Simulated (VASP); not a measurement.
# CoH4 (P-3m1) in VASP: single point with PBE

Aim: the single point of CoH4 with PBE.

Everything below comes from runs of VASP 6.6.1. Logs are shortened: lines on timing, memory, paths and dates and some standing lists are left out, and cuts for length are marked.

### 1 The cell of the first run

Symmetry: P-3m1, No. 164, trigonal system. The conventional cell has a = 2.384 Å, b = 2.384 Å, c = 7.865 Å, α = 90.00°, β = 90.00°, γ = 120.00°. Within 2.2 Å of Co (site symmetry -3m) lie 6 H at 1.67 Å. Within 2.2 Å of H (site symmetry 3m) lie 3 Co at 1.67 Å. H (site symmetry 3m) has 3 H at 1.38 Å within 1.8 Å.

The cell was generated, and may not be a known phase.

### 2 Single point, PBE, collinear spin, ferromagnetic start

Contents of INCAR:

```
PREC     = Accurate       # precision mode
ENCUT    = 600            # plane-wave cutoff, eV
EDIFF    = 1E-6           # SCF threshold, eV
ISMEAR   = 0              # smearing method
SIGMA    = 0.15           # smearing width, eV
LREAL    = False          # projectors in reciprocal space
LASPH    = True           # aspherical terms in the spheres
NELM     = 200            # most SCF steps
ALGO     = Normal         # electronic algorithm
ISIF     = 2              # what is computed and relaxed
LWAVE    = False          # write WAVECAR
LCHARG   = False          # write CHGCAR
ISPIN    = 2              # spin polarisation
MAGMOM   = 3 0 0 0 0      # initial moments
LORBIT   = 11             # projections on sites
LMAXMIX  = 4              # l up to which the mixer works
GGA      = PE             # functional
NBANDS   = 18             # bands
GGA_COMPAT= False
```

Contents of KPOINTS:

```
regular mesh
0
Gamma
  6 6 2
```

Contents of POSCAR:

```
CoH4
1.0
    2.3838253518      0.0000000029      0.0000000000
   -1.1919126784      2.0644533114      0.0000000000
    0.0000000000      0.0000000000      7.8654546421
Co H
1 4
Direct
    0.0000000000      0.0000000000      0.0000000000
    0.3333333333      0.6666666667      0.8795316074
    0.3333333333      0.6666666667      0.4998855027
    0.6666666667      0.3333333333      0.1204683926
    0.6666666667      0.3333333333      0.5001144973
```

Potentials or basis: VASP PAW PBE potentials, release 64 (Co, H).

The run is started by

```console
> cat potpaw_PBE.64/Co/POTCAR potpaw_PBE.64/H/POTCAR > POTCAR
> mpirun -np 1 vasp_std > vasp.out
```

OUTCAR:

```text
PREC = Accurate
   ENCUT = 600
   EDIFF = 1E-6
   ISMEAR = 0
   LREAL = False
   LASPH = True
   NELM = 200
   ISIF = 2
   ISPIN = 2
   LORBIT = 11
   GGA = PE

 ion  position               nearest neighbor table
   1  0.000  0.000  0.000-   2 1.67   4 1.67   2 1.67   4 1.67   4 1.67   2 1.67
   2  0.333  0.667  0.880-   1 1.67   1 1.67   1 1.67
   3  0.333  0.667  0.500-
   4  0.667  0.333  0.120-   1 1.67   1 1.67   1 1.67
   5  0.667  0.333  0.500-

  LATTYP: Found a hexagonal cell.
 ALAT       =     2.3838253518
 C/A-ratio  =     3.2995096038

  Lattice vectors:

 A1 = (   2.3838253518,   0.0000000029,   0.0000000000)
 A2 = (  -1.1919126784,   2.0644533114,   0.0000000000)
 A3 = (   0.0000000000,   0.0000000000,   7.8654546421)

Analysis of symmetry for initial positions (statically):
=====================================================================
 Subroutine PRICEL returns:
 Original cell was already a primitive cell.

 Routine SETGRP: Setting up the symmetry group for a
 hexagonal supercell.

 Subroutine GETGRP returns: Found 12 space group operations
 (whereof 12 operations were pure point group operations)
 out of a pool of 24 trial point group operations.

The static configuration has the point symmetry D_3d.

Analysis of symmetry for dynamics (positions and initial velocities):
=====================================================================
 Subroutine PRICEL returns:
 Original cell was already a primitive cell.

 Routine SETGRP: Setting up the symmetry group for a
 hexagonal supercell.

 Subroutine GETGRP returns: Found 12 space group operations
 (whereof 12 operations were pure point group operations)
 out of a pool of 24 trial point group operations.

The dynamic configuration has the point symmetry D_3d.

Analysis of structural, dynamic, and magnetic symmetry:
=====================================================================
 Subroutine PRICEL returns:
 Original cell was already a primitive cell.

 Routine SETGRP: Setting up the symmetry group for a
 hexagonal supercell.

 Subroutine GETGRP returns: Found 12 space group operations
 (whereof 12 operations were pure point group operations)
 out of a pool of 24 trial point group operations.

The overall configuration has the point symmetry D_3d.

 Subroutine INISYM returns: Found 12 space group operations
 (whereof 12 operations are pure point group operations),
 and found     1 'primitive' translations

----------------------------------------------------------------------------------------

                                     Primitive cell

  volume of cell :      38.7082

  direct lattice vectors                    reciprocal lattice vectors
     2.383825352  0.000000003  0.000000000     0.419493818  0.242194870  0.000000000
    -1.191912678  2.064453311  0.000000000    -0.000000001  0.484389738  0.000000000
     0.000000000  0.000000000  7.865454642     0.000000000  0.000000000  0.127138232

  length of vectors
     2.383825352  2.383825352  7.865454642     0.484389738  0.484389738  0.127138232

  position of ions in fractional coordinates (direct lattice)
     0.000000000  0.000000000  0.000000000
     0.333333333  0.666666667  0.879531607
     0.333333333  0.666666667  0.499885503
     0.666666667  0.333333333  0.120468393
     0.666666667  0.333333333  0.500114497

  ion indices of the primitive-cell ions
   primitive index   ion index
                 1           1
                 2           2
                 3           3
                 4           4
                 5           5

----------------------------------------------------------------------------------------

 KPOINTS: regular mesh

Automatic generation of k-mesh.
 Grid dimensions read from file:
[... 26 lines left out ...]
  0.166667  0.166667  0.000000      6.000000
  0.333333  0.166667  0.000000     12.000000
  0.333333  0.333333  0.000000      2.000000
  0.000000  0.000000  0.500000      1.000000
  0.166667 -0.000000  0.500000      6.000000
  0.333333 -0.000000  0.500000      6.000000
  0.500000 -0.000000  0.500000      3.000000
  0.166667  0.166667  0.500000      6.000000
  0.333333  0.166667  0.500000     12.000000
  0.333333  0.333333  0.500000      2.000000
   k-points           NKPTS =     14   k-points in BZ     NKDIM =     14   number of bands    NBANDS=     18
   number of dos      NEDOS =    301   number of ions     NIONS =      5
   total plane-waves  NPLWV =  25600
   dimension x,y,z NGX =    20 NGY =   20 NGZ =   64
   dimension x,y,z NGXF=    40 NGYF=   40 NGZF=  128
   ions per type =               1   4
   NGX,Y,Z   is equivalent  to a cutoff of  13.95, 13.95, 13.53 a.u.
   NGXF,Y,Z  is equivalent  to a cutoff of  27.90, 27.90, 27.05 a.u.
 SYSTEM =  unknown system
   PREC   = accura    normal or accurate (medium, high low for compatibility)
   ISTART =      0    job   : 0-new  1-cont  2-samecut
   ICHARG =      2    charge: 1-file 2-atom 10-const
   ISPIN  =      2    spin polarized calculation?
   LNONCOLLINEAR =      F non collinear calculations
   LSORBIT =      F    spin-orbit coupling
   LASPH  =      T    aspherical Exc in radial PAW
   ENCUT  =  600.0 eV  44.10 Ry    6.64 a.u.   4.76  4.76 15.71*2*pi/ulx,y,z
   NELM   =    200;   NELMIN=  2; NELMDL= -5     # of ELM steps
   EDIFF  = 0.1E-05   stopping-criterion for ELM
   LREAL  =      F    real-space projection
   EDIFFG = 0.1E-04   stopping-criterion for IOM
   NSW    =      0    number of steps for IOM
   IBRION =     -1    ionic relax: 0-MD 1-quasi-New 2-CG
   NFREE  =      0    steps in history (QN), initial steepest desc. (CG)
   ISIF   =      2    stress and relaxation
   ISYM   =      2    0-nonsym 1-usesym 2-fastsym
   POTIM  = 0.5000    time-step for ionic-motion
   TEBEG  =    0.0;   TEEND  =   0.0 temperature during run
   PSTRESS=    0.0 pullay stress
   NELECT =      13.0000    total number of electrons
   NUPDOWN=      -1.0000    fix difference up-down
   EMIN   =  10.00;   EMAX   =-10.00  energy-range for DOS
   EFERMI =   0.00;   METHOD = LEGACY
   ISMEAR =     0;   SIGMA  =   0.15  broadening in eV -4-tet -1-fermi 0-gaus
   EFERMI_NEDOS =   21; number of points for ismear=-14 and -15
   IALGO  =     38    algorithm
   IMIX   =      4    mixing-type and parameters
     AMIX     =   0.40;   BMIX     =  1.00
     AMIX_MAG =   1.60;   BMIX_MAG =  1.00
  volume/ion in A,a.u.               =       7.74        52.24
  Fermi-wavevector in a.u.,A,eV,Ry     =   1.137946  2.150405 17.618459  1.294920
  Thomas-Fermi vector in A             =   2.274650
   LORBIT       =     11    0 simple, 1 ext, 2 COOP (PROOUT), +10 PAW based schemes
   GGA     = PE    functional components
   LHFCALC =     F    Hartree Fock is set to
   AEXX    =    0.0000 exact exchange contribution
   IVDW    =     0    specifies the selected vdW correction
   LEPSILON=     F    determine dielectric tensor
   LRPA    =     F    only Hartree local field effects (RPA)
 spin polarized calculation
 Gauss-broadening in eV      SIGMA  =   0.15
  energy-cutoff  :      600.00
  volume of cell :       38.71
 maximum number of plane-waves:      1316
 NGX is ok and might be reduce to    20

 number of electron      13.0000004 magnetization       0.0028556

 number of electron      13.0000004 magnetization      -0.0016100

 Free energy of the ion-electron system (eV)
  ---------------------------------------------------
  ext. energy  EPLUGINS =         0.00000000
  ---------------------------------------------------
  free energy    TOTEN  =       -18.69362659 eV

  energy without entropy =      -18.67077956  energy(sigma->0) =      -18.68220307

 E-fermi :   1.3709     XC(G=0):  -8.6914

 val. band max:        1.2971439182   @ k =   0.3333   0.3333   0.5000
 cond. band min:       1.3765159891   @ k =   0.0000   0.0000   0.0000
 fundamental gap:      0.0793720709
 Fermi energy:         1.3709494280

 spin component 1

 k-point     1 :       0.0000    0.0000    0.0000
  band No.  band energies     occupation
      1      -8.9720      1.00000
      2      -7.6295      1.00000
      3      -4.1940      1.00000
      4      -1.2337      1.00000
      5      -0.5911      1.00000
      6      -0.5911      1.00000
[... 270 lines left out ...]
      4      -0.8079      1.00000
      5       0.9183      0.99999
      6       1.4648      0.18803
[... 10 lines left out ...]
     17      17.8914      0.00000
     18      21.3319      0.00000
 Fermi energy:         1.3709494280

 spin component 2

 k-point     1 :       0.0000    0.0000    0.0000
  band No.  band energies     occupation
      1      -8.9766      1.00000
      2      -7.7673      1.00000
      3      -4.2019      1.00000
      4      -1.2065      1.00000
      5      -0.5318      1.00000
      6      -0.5318      1.00000
[... 271 lines left out ...]
      5       0.9564      0.99995
      6       1.2971      0.75674
[... 10 lines left out ...]
     17      17.8799      0.00000
     18      21.2962      0.00000

------------------------ aborting loop because EDIFF is reached ----------------------------------------

  FORCE on cell =-STRESS in cart. coord.  units (eV):
  Direction    XX          YY          ZZ          XY          YZ          ZX
  --------------------------------------------------------------------------------------
  -------------------------------------------------------------------------------------
  Total       -0.0577114     -0.0577114      0.0738841     -0.0000000      0.0000000     -0.0000000
  in kB       -2.3887389     -2.3887389      3.0581452     -0.0000000      0.0000000     -0.0000000
  external PRESSURE =      -0.5731109 kB  Pullay stress =       0.0000000 kB

 VOLUME and BASIS-vectors are now :
 -----------------------------------------------------------------------------
  energy-cutoff  :      600.00
  volume of cell :       38.71
      direct lattice vectors                 reciprocal lattice vectors
     2.383825352  0.000000003  0.000000000     0.419493818  0.242194870  0.000000000
    -1.191912678  2.064453311  0.000000000    -0.000000001  0.484389738  0.000000000
     0.000000000  0.000000000  7.865454642     0.000000000  0.000000000  0.127138232

 POSITION                                       TOTAL-FORCE (eV/Angst)
 -----------------------------------------------------------------------------------
      0.00000      0.00000      0.00000         0.000000     -0.000000      0.000000
     -0.00000      1.37630      6.91792        -0.000000     -0.000000     -0.024742
     -0.00000      1.37630      3.93183         0.000000     -0.000000      0.005544
      1.19191      0.68815      0.94754        -0.000000      0.000000      0.024742
      1.19191      0.68815      3.93363         0.000000      0.000000     -0.005544
 -----------------------------------------------------------------------------------
    total drift:                                0.000000      0.000000     -0.000000

  FREE ENERGIE OF THE ION-ELECTRON SYSTEM (eV)
  ---------------------------------------------------
  free  energy   TOTEN  =       -18.6936265916 eV

  energy  without entropy=      -18.6707795564  energy(sigma->0) =      -18.68220307

 total charge

# of ion       s       p       d       tot
------------------------------------------
    1        0.495   0.686   7.500   8.681
    2        0.538   0.028   0.000   0.566
    3        0.418   0.010   0.000   0.429
    4        0.538   0.028   0.000   0.566
    5        0.418   0.010   0.000   0.429
--------------------------------------------------
tot          2.408   0.762   7.500  10.670

 magnetization (x)

# of ion       s       p       d       tot
------------------------------------------
    1       -0.000  -0.001   0.068   0.067
    2       -0.001  -0.000   0.000  -0.001
    3       -0.016  -0.001   0.000  -0.016
    4       -0.001  -0.000   0.000  -0.001
    5       -0.016  -0.001   0.000  -0.016
--------------------------------------------------
tot         -0.034  -0.003   0.068   0.031
```

Wall time 34 s (1 thread of Intel Xeon 8481C, shared host); peak memory 0.19 GiB.

What came out:

```yaml
Free_energy: -18.6936 eV
Pressure: -0.1 GPa
Largest_force: 0.025 eV/Å
Net_moment: 0.00 μB per cell
Site_moments: Co +0.07; H -0.00, -0.02 (each value once) μB
Valence_electrons_inside_the_program's_atomic_spheres: Co 8.68; H 0.57, 0.43 (each value once)
```

Forces on the atoms (eV/Å):
```
Co   0.000  0.000  0.000
H    0.000  0.000 -0.025
H    0.000  0.000  0.006
H    0.000  0.000  0.025
H    0.000  0.000 -0.006
```

Levels at points of the mesh, in eV from the Fermi level:
Spin up:
```tsv
k point	band 3	band 4	band 5	band 6	band 7	band 8	band 9	band 10	band 11	band 12
(0.00, 0.00, 0.00)	-5.56	-2.60	-1.96	-1.96	-0.09	-0.09	4.37	6.50	14.85	15.26
(0.50, 0.00, 0.00)	-3.64	-2.61	-0.69	-0.62	0.48	1.33	4.42	5.93	7.89	12.45
(0.00, 0.00, 0.50)	-5.45	-2.67	-1.96	-1.96	-0.09	-0.09	3.67	8.41	11.33	15.26
(0.50, 0.00, 0.50)	-3.65	-2.63	-0.68	-0.62	0.48	1.30	4.40	6.11	8.03	10.89
```
Spin down:
```csv
k point,band 4,band 5,band 6,band 7,band 8,band 9,band 10,band 11
"(0.00, 0.00, 0.00)",-2.58,-1.90,-1.90,0.01,0.01,4.32,6.49,14.82
"(0.50, 0.00, 0.00)",-2.77,-0.66,-0.53,0.56,1.19,4.45,5.93,7.91
"(0.00, 0.00, 0.50)",-2.64,-1.90,-1.90,0.01,0.01,3.64,8.38,11.31
"(0.50, 0.00, 0.50)",-2.79,-0.65,-0.53,0.56,1.17,4.43,6.10,8.05
```

Caveat: the k points lie up to 0.51 Å⁻¹ apart.
